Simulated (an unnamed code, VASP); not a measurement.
Sc3SbP2 in VASP and in the unnamed code

Contents of INCAR:

```
PREC = Accurate ; ENCUT = 520
EDIFF = 1E-6 ; ISMEAR = 0
SIGMA = 0.2 ; LREAL = False
LASPH = True ; NELM = 100
ALGO = Fast ; ISIF = 2
LWAVE = False ; LCHARG = False
GGA = PE ; NBANDS = 60
```

KPOINTS

```
Automatic mesh
0
Gamma
  6 6 1
```

POSCAR

```
Sc3SbP2
1.0
    3.7059816913      0.0000000000      0.0000000000
   -1.8529908456      3.2094742906      0.0000000000
    0.0000000000      0.0000000000     23.8857417854
Sc Sb P
6 2 4
Direct
    1.0000000000      1.0000000000      0.3804975637
    1.0000000000      1.0000000000      0.8804975637
    0.0000000000      0.0000000000      0.1195024363
    0.0000000000      0.0000000000      0.6195024363
    1.0000000000      0.0000000000      0.2500000000
    0.0000000000      0.0000000000      0.7500000000
    0.0000000000      0.0000000000      0.0000000000
    1.0000000000      0.0000000000      0.5000000000
    0.3333333333      0.6666666667      0.3190942197
    0.3333333333      0.6666666667      0.8190942197
    0.6666666667      0.3333333333      0.1809057803
    0.6666666667      0.3333333333      0.6809057803
```

Input for the unnamed code:

```yaml
crystal:
  lattice:
    - [3.7059816913, 0.0, 0.0]
    - [-1.8529908456, 3.2094742906, 0.0]
    - [0.0, 0.0, 23.8857417854]
  atoms:
    - { symbol: Sc, position: [1.0, 1.0, 0.3804975637] }
    - { symbol: Sc, position: [1.0, 1.0, 0.8804975637] }
    - { symbol: Sc, position: [0.0, 0.0, 0.1195024363] }
    - { symbol: Sc, position: [0.0, 0.0, 0.6195024363] }
    - { symbol: Sc, position: [1.0, 0.0, 0.25] }
    - { symbol: Sc, position: [0.0, 0.0, 0.75] }
    - { symbol: Sb, position: [0.0, 0.0, 0.0] }
    - { symbol: Sb, position: [1.0, 0.0, 0.5] }
    - { symbol: P, position: [0.3333333333, 0.6666666667, 0.3190942197] }
    - { symbol: P, position: [0.3333333333, 0.6666666667, 0.8190942197] }
    - { symbol: P, position: [0.6666666667, 0.3333333333, 0.1809057803] }
    - { symbol: P, position: [0.6666666667, 0.3333333333, 0.6809057803] }
basis:
  ecutwfc: 420
kpoints:
  mp_grid: { grid: [6, 6, 1] }
hamiltonian:
  xc: pbe
scf:
  occupations: { method: gaussian, width: 0.2 }
  lower_state_search: "off"
output:
  forces: true
  stress: true
  eigenvalues: true
```

Alike in both runs: task single point; functional PBE; k mesh 6 × 6 × 1; occupations gaussian, width 0.2 eV; no spin polarisation.

|  | VASP | unnamed code |
| --- | --- | --- |
| version | VASP 6.6.1 | unnamed code |
| potentials or method | VASP PAW PBE potentials, release 64 (Sc_sv, Sb, P) | scalar-relativistic, plane waves, PAW |
| plane-wave cutoff (eV) | 520 | 420 |
| valence electrons in the cell | 96 | 116 |

```csv
,VASP,unnamed code,unnamed code less VASP
gap on the k mesh at the Fermi level (eV),none,none,-
pressure (GPa),0.1,0.0,-0.11
"traceless stress, the component that is largest in VASP (GPa)",0.06,0.01,-0.047
rms of the force components (eV/Å),0.024,0.017,-0.0063
```

Atom by atom the forces differ by 0.006 eV/Å (rms over components). A gap of «none» marks a metal or a gap that the smearing closes. With one functional, cell and mesh, what is left measures potentials, basis and numerics. VASP's potentials hold 96 valence electrons a cell and the unnamed code's 116, so a difference there can come from the potentials and not from the codes.

Neither program's run includes spin-orbit coupling.

Cost of the runs:

- unnamed code: 10 s of wall time on 1 thread of an Intel Xeon at 2.7 GHz, started by `dft run input.yaml --threads 1 --pin off --max-ram 2560MiB --backend cpu --events-out ev --progress --plain --runs-dir out`.

Each time is that of a single run on a host shared with other jobs, which can slow it. A run may also have computed things that aren't shown. The unnamed code was a development build. These times show the scale of the cost.
